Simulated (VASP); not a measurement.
# SnO (P4/nmm) in VASP: a series of runs

Aim: see how the results for SnO move with the level of theory and the settings. Levels: LDA, PBEsol, r2SCAN. Tasks: single point.

All numbers are computed with VASP 6.6.1; they aren't measurements. Logs are shortened: lines on timing, memory, paths and dates and some standing lists are left out, and cuts for length are marked.

### 1 The cell of the first run

It takes space group P4/nmm (No. 129, tetragonal). Conventional cell: a = 3.799 Å, b = 3.799 Å, c = 4.841 Å, α = 90.00°, β = 90.00°, γ = 90.00°. Sn (site symmetry 4mm) has 4 O at 2.22 Å within 2.9 Å. O (site symmetry -4m2) has 4 Sn at 2.22 Å and 4 O at 2.69 Å within 2.9 Å.

### 2 Single point, LDA

INCAR reads:

```
SYSTEM = SnO
ALGO = Normal
EDIFF = 1E-6
ENCUT = 600
GGA = CA
GGA_COMPAT = .False.
ISIF = 2
ISMEAR = 1
LASPH = .True.
LCHARG = .False.
LREAL = .False.
LWAVE = .False.
NBANDS = 28
NELM = 120
PREC = Accurate
SIGMA = 0.0205
```

KPOINTS reads:

```
k-points
0
Gamma
  6 6 4
  0 0 0
```

POSCAR reads:

```
SnO
1.0
    3.7986000000      0.0000000000      0.0000000000
    0.0000000000      3.7986000000      0.0000000000
    0.0000000000      0.0000000000      4.8408000000
Sn O
2 2
Direct
    0.5000000000      0.0000000000      0.2369000000
    0.0000000000      0.5000000000      0.7631000000
    0.0000000000      0.0000000000      0.0000000000
    0.5000000000      0.5000000000      0.0000000000
```

Potentials or basis: VASP PAW LDA potentials, release 64 (Sn_d, O).

Launch:

```console
$ cat potpaw_LDA.64/Sn_d/POTCAR potpaw_LDA.64/O/POTCAR > POTCAR
$ mpirun -np 1 vasp_std > vasp.out
```

OUTCAR:

```text
SYSTEM = SnO
   EDIFF = 1E-6
   ENCUT = 600
   GGA = CA
   ISIF = 2
   ISMEAR = 1
   LASPH = .True.
   LREAL = .False.
   NELM = 120
   PREC = Accurate

 ion  position               nearest neighbor table
   1  0.500  0.000  0.237-   3 2.22   4 2.22   4 2.22   3 2.22   2 3.53   2 3.53   2 3.53   2 3.53
                             2 3.70   2 3.70   2 3.70   2 3.70
   2  0.000  0.500  0.763-   3 2.22   4 2.22   3 2.22   4 2.22   1 3.53   1 3.53   1 3.53   1 3.53
                             1 3.70   1 3.70   1 3.70   1 3.70
   3  0.000  0.000  0.000-   1 2.22   2 2.22   2 2.22   1 2.22
   4  0.500  0.500  0.000-   1 2.22   2 2.22   1 2.22   2 2.22

  LATTYP: Found a simple tetragonal cell.
 ALAT       =     3.7986000000
 C/A-ratio  =     1.2743642395

  Lattice vectors:

 A1 = (   3.7986000000,   0.0000000000,   0.0000000000)
 A2 = (   0.0000000000,   3.7986000000,   0.0000000000)
 A3 = (   0.0000000000,   0.0000000000,   4.8408000000)

Analysis of symmetry for initial positions (statically):
=====================================================================
 Subroutine PRICEL returns:
 Original cell was already a primitive cell.

 Routine SETGRP: Setting up the symmetry group for a
 simple tetragonal supercell.

 Subroutine GETGRP returns: Found 16 space group operations
 (whereof  8 operations were pure point group operations)
 out of a pool of 16 trial point group operations.

The static configuration has the point symmetry D_2d.
 The point group associated with its full space group is D_4h.

Analysis of symmetry for dynamics (positions and initial velocities):
=====================================================================
 Subroutine PRICEL returns:
 Original cell was already a primitive cell.

 Routine SETGRP: Setting up the symmetry group for a
 simple tetragonal supercell.

 Subroutine GETGRP returns: Found 16 space group operations
 (whereof  8 operations were pure point group operations)
 out of a pool of 16 trial point group operations.

The dynamic configuration has the point symmetry D_2d.
 The point group associated with its full space group is D_4h.

 Subroutine INISYM returns: Found 16 space group operations
 (whereof  8 operations are pure point group operations),
 and found     1 'primitive' translations

----------------------------------------------------------------------------------------

                                     Primitive cell

  volume of cell :      69.8497

  direct lattice vectors                    reciprocal lattice vectors
     3.798600000  0.000000000  0.000000000     0.263254883  0.000000000  0.000000000
     0.000000000  3.798600000  0.000000000     0.000000000  0.263254883  0.000000000
     0.000000000  0.000000000  4.840800000     0.000000000  0.000000000  0.206577425

  length of vectors
     3.798600000  3.798600000  4.840800000     0.263254883  0.263254883  0.206577425

  position of ions in fractional coordinates (direct lattice)
     0.500000000  0.000000000  0.236900000
     0.000000000  0.500000000  0.763100000
     0.000000000  0.000000000  0.000000000
     0.500000000  0.500000000  0.000000000

  ion indices of the primitive-cell ions
   primitive index   ion index
                 1           1
                 2           2
                 3           3
                 4           4

----------------------------------------------------------------------------------------

 KPOINTS: k-points

Automatic generation of k-mesh.
 Grid dimensions read from file:
 generate k-points for:    6    6    4

 Generating k-lattice:

  Cartesian coordinates                     Fractional coordinates (reciprocal lattice)
     0.043875814  0.000000000  0.000000000     0.166666667  0.000000000  0.000000000
     0.000000000  0.043875814  0.000000000     0.000000000  0.166666667  0.000000000
     0.000000000  0.000000000  0.051644356     0.000000000  0.000000000  0.250000000

  Length of vectors
     0.043875814  0.043875814  0.051644356

  Shift w.r.t. Gamma in fractional coordinates (k-lattice)
     0.000000000  0.000000000  0.000000000

 Subroutine IBZKPT returns following result:
 ===========================================

 Found     30 irreducible k-points:

 Following reciprocal coordinates:
            Coordinates               Weight
  0.000000  0.000000  0.000000      1.000000
  0.166667  0.000000  0.000000      4.000000
  0.333333  0.000000  0.000000      4.000000
  0.500000  0.000000  0.000000      2.000000
  0.166667  0.166667  0.000000      4.000000
  0.333333  0.166667  0.000000      8.000000
[... 16 lines left out ...]
  0.333333  0.000000  0.500000      4.000000
  0.500000  0.000000  0.500000      2.000000
 [... further k-points ...]
   k-points           NKPTS =     30   k-points in BZ     NKDIM =     30   number of bands    NBANDS=     28
   number of dos      NEDOS =    301   number of ions     NIONS =      4
   total plane-waves  NPLWV =  36000
   dimension x,y,z NGX =    30 NGY =   30 NGZ =   40
   dimension x,y,z NGXF=    60 NGYF=   60 NGZF=   80
   ions per type =               2   2
   NGX,Y,Z   is equivalent  to a cutoff of  13.13, 13.13, 13.74 a.u.
   NGXF,Y,Z  is equivalent  to a cutoff of  26.26, 26.26, 27.47 a.u.
 SYSTEM =  SnO
   PREC   = accura    normal or accurate (medium, high low for compatibility)
   ISTART =      0    job   : 0-new  1-cont  2-samecut
   ICHARG =      2    charge: 1-file 2-atom 10-const
   ISPIN  =      1    spin polarized calculation?
   LNONCOLLINEAR =      F non collinear calculations
   LSORBIT =      F    spin-orbit coupling
   LASPH  =      T    aspherical Exc in radial PAW
   ENCUT  =  600.0 eV  44.10 Ry    6.64 a.u.   7.59  7.59  9.67*2*pi/ulx,y,z
   NELM   =    120;   NELMIN=  2; NELMDL= -5     # of ELM steps
   EDIFF  = 0.1E-05   stopping-criterion for ELM
   LREAL  =      F    real-space projection
   EDIFFG = 0.1E-04   stopping-criterion for IOM
   NSW    =      0    number of steps for IOM
   IBRION =     -1    ionic relax: 0-MD 1-quasi-New 2-CG
   NFREE  =      0    steps in history (QN), initial steepest desc. (CG)
   ISIF   =      2    stress and relaxation
   ISYM   =      2    0-nonsym 1-usesym 2-fastsym
   POTIM  = 0.5000    time-step for ionic-motion
   TEBEG  =    0.0;   TEEND  =   0.0 temperature during run
   PSTRESS=    0.0 pullay stress
   NELECT =      40.0000    total number of electrons
   NUPDOWN=      -1.0000    fix difference up-down
   EMIN   =  10.00;   EMAX   =-10.00  energy-range for DOS
   EFERMI =   0.00;   METHOD = LEGACY
   ISMEAR =     1;   SIGMA  =   0.02  broadening in eV -4-tet -1-fermi 0-gaus
   EFERMI_NEDOS =   21; number of points for ismear=-14 and -15
   IALGO  =     38    algorithm
   IMIX   =      4    mixing-type and parameters
     AMIX     =   0.40;   BMIX     =  1.00
     AMIX_MAG =   1.60;   BMIX_MAG =  1.00
  volume/ion in A,a.u.               =      17.46       117.84
  Fermi-wavevector in a.u.,A,eV,Ry     =   1.359482  2.569048 25.146163  1.848191
  Thomas-Fermi vector in A             =   2.486226
   LORBIT       =      0    0 simple, 1 ext, 2 COOP (PROOUT), +10 PAW based schemes
   GGA     = CA    functional components
   LHFCALC =     F    Hartree Fock is set to
   AEXX    =    0.0000 exact exchange contribution
   IVDW    =     0    specifies the selected vdW correction
   LEPSILON=     F    determine dielectric tensor
   LRPA    =     F    only Hartree local field effects (RPA)
 non-spin polarized calculation
 Methfessel and Paxton  Order N= 1 SIGMA  =   0.02
  energy-cutoff  :      600.00
  volume of cell :       69.85
 maximum number of plane-waves:      2354
   NGX = 15   NGY = 15   NGZ = 19

 number of electron      40.0000023 magnetization

 Free energy of the ion-electron system (eV)
  ---------------------------------------------------
  ext. energy  EPLUGINS =         0.00000000
  ---------------------------------------------------
  free energy    TOTEN  =       -25.71611841 eV

  energy without entropy =      -25.71613492  energy(sigma->0) =      -25.71612392

 E-fermi :   6.9731     XC(G=0): -10.6767

 val. band max:        6.8611103301   @ k =   0.0000   0.0000   0.0000
 cond. band min:       6.9903533205   @ k =   0.5000   0.5000   0.0000
 fundamental gap:      0.1292429903
 Fermi energy:         6.9730947351

 k-point     1 :       0.0000    0.0000    0.0000
  band No.  band energies     occupation
      1     -14.9967      2.00000
      2     -14.5591      2.00000
      3     -14.5591      2.00000
      4     -14.5536      2.00000
      5     -14.5015      2.00000
      6     -14.5002      2.00000
[... 20 lines left out ...]
     27      13.6652      0.00000
     28      14.0776      0.00000

 k-point     2 :       0.1667    0.0000    0.0000
  band No.  band energies     occupation
      1     -14.9817      2.00000
      2     -14.5709      2.00000
      3     -14.5529      2.00000
      4     -14.5522      2.00000
      5     -14.5189      2.00000
      6     -14.5046      2.00000
[... 20 lines left out ...]
     27      13.9517      0.00000
     28      15.9362      0.00000

 k-point     3 :       0.3333    0.0000    0.0000
  band No.  band energies     occupation
      1     -14.9398      2.00000
      2     -14.7321      2.00000
      3     -14.5354      2.00000
      4     -14.5353      2.00000
      5     -14.5126      2.00000
      6     -14.5113      2.00000
[... 20 lines left out ...]
     27      14.4479      0.00000
     28      17.1314      0.00000

 k-point     4 :       0.5000    0.0000    0.0000
  band No.  band energies     occupation
      1     -14.8629      2.00000
      2     -14.8629      2.00000
      3     -14.5199      2.00000
      4     -14.5199      2.00000
      5     -14.5167      2.00000
      6     -14.5167      2.00000
[... 578 lines left out ...]
     27      14.9781      0.00000
     28      16.1552      0.00000

 k-point    23 :       0.3333    0.0000    0.5000
  band No.  band energies     occupation
      1     -14.9410      2.00000
      2     -14.7599      2.00000
      3     -14.5497      2.00000
      4     -14.5355      2.00000
      5     -14.5166      2.00000
      6     -14.5157      2.00000
[... 20 lines left out ...]
     27      15.2616      0.00000
     28      16.9558      0.00000

 k-point    24 :       0.5000    0.0000    0.5000
  band No.  band energies     occupation
      1     -14.8793      2.00000
      2     -14.8793      2.00000
      3     -14.5513      2.00000
      4     -14.5513      2.00000
      5     -14.5097      2.00000
      6     -14.5097      2.00000
[... 20 lines left out ...]
     27      15.8180      0.00000
     28      15.8180      0.00000

 [... further k-points ...]

------------------------ aborting loop because EDIFF is reached ----------------------------------------

  FORCE on cell =-STRESS in cart. coord.  units (eV):
  Direction    XX          YY          ZZ          XY          YZ          ZX
  --------------------------------------------------------------------------------------
  -------------------------------------------------------------------------------------
  Total       -0.9085788     -0.9085788     -0.7916947      0.0000000     -0.0000000      0.0000000
  in kB      -20.8405365    -20.8405365    -18.1595059      0.0000000     -0.0000000      0.0000000
  external PRESSURE =     -19.9468597 kB  Pullay stress =       0.0000000 kB

 VOLUME and BASIS-vectors are now :
 -----------------------------------------------------------------------------
  energy-cutoff  :      600.00
  volume of cell :       69.85
      direct lattice vectors                 reciprocal lattice vectors
     3.798600000  0.000000000  0.000000000     0.263254883  0.000000000  0.000000000
     0.000000000  3.798600000  0.000000000     0.000000000  0.263254883  0.000000000
     0.000000000  0.000000000  4.840800000     0.000000000  0.000000000  0.206577425

 POSITION                                       TOTAL-FORCE (eV/Angst)
 -----------------------------------------------------------------------------------
      1.89930      0.00000      1.14679         0.000000     -0.000000     -0.008664
      0.00000      1.89930      3.69401         0.000000      0.000000      0.008664
      0.00000      0.00000      0.00000         0.000000      0.000000      0.000000
      1.89930      1.89930      0.00000         0.000000     -0.000000      0.000000
 -----------------------------------------------------------------------------------
    total drift:                                0.000000      0.000000      0.000000

  FREE ENERGIE OF THE ION-ELECTRON SYSTEM (eV)
  ---------------------------------------------------
  free  energy   TOTEN  =       -25.7161184127 eV

  energy  without entropy=      -25.7161349206  energy(sigma->0) =      -25.71612392
```

Wall time 76 s (1 thread of Intel Xeon (Emerald Rapids), shared host); peak memory 0.19 GiB.

Results:

| Item | Value |
| --- | --- |
| Free energy | -25.7161 eV |
| Pressure | -2.0 GPa |
| Largest force | 0.009 eV/Å |
| Band gap on the k mesh | 0.13 eV (least direct gap 1.98 eV) |

Forces on the atoms (eV/Å):
```
Sn   0.000  0.000 -0.009
Sn   0.000  0.000  0.009
O    0.000  0.000  0.000
O    0.000  0.000  0.000
```

Levels at points of the mesh, in eV from the valence-band top:
```csv
k point,band 17,band 18,band 19,band 20,band 21,band 22,band 23,band 24
"(0.00, 0.00, 0.00)",-3.48,-3.19,-3.19,0.00,2.08,4.21,4.74,4.74
"(0.50, 0.00, 0.00)",-4.89,-4.89,-2.67,-2.67,3.17,3.17,5.91,5.91
"(0.50, 0.50, 0.00)",-2.51,-2.51,-1.85,-1.85,0.13,0.13,4.42,4.42
"(0.00, 0.00, 0.50)",-3.20,-3.20,-3.10,-2.17,1.53,2.96,2.96,3.69
"(0.50, 0.00, 0.50)",-4.86,-4.86,-1.70,-1.70,2.58,2.58,5.43,5.43
"(0.50, 0.50, 0.50)",-2.65,-2.65,-2.51,-2.51,2.41,2.41,4.01,4.01
```

Caveat: semilocal functionals underestimate gaps, and a narrow one can read as zero; spin-orbit coupling is left out, which moves the levels of the heavy elements. A k mesh can miss the band edges.

(Continued in part 2 of 2.)
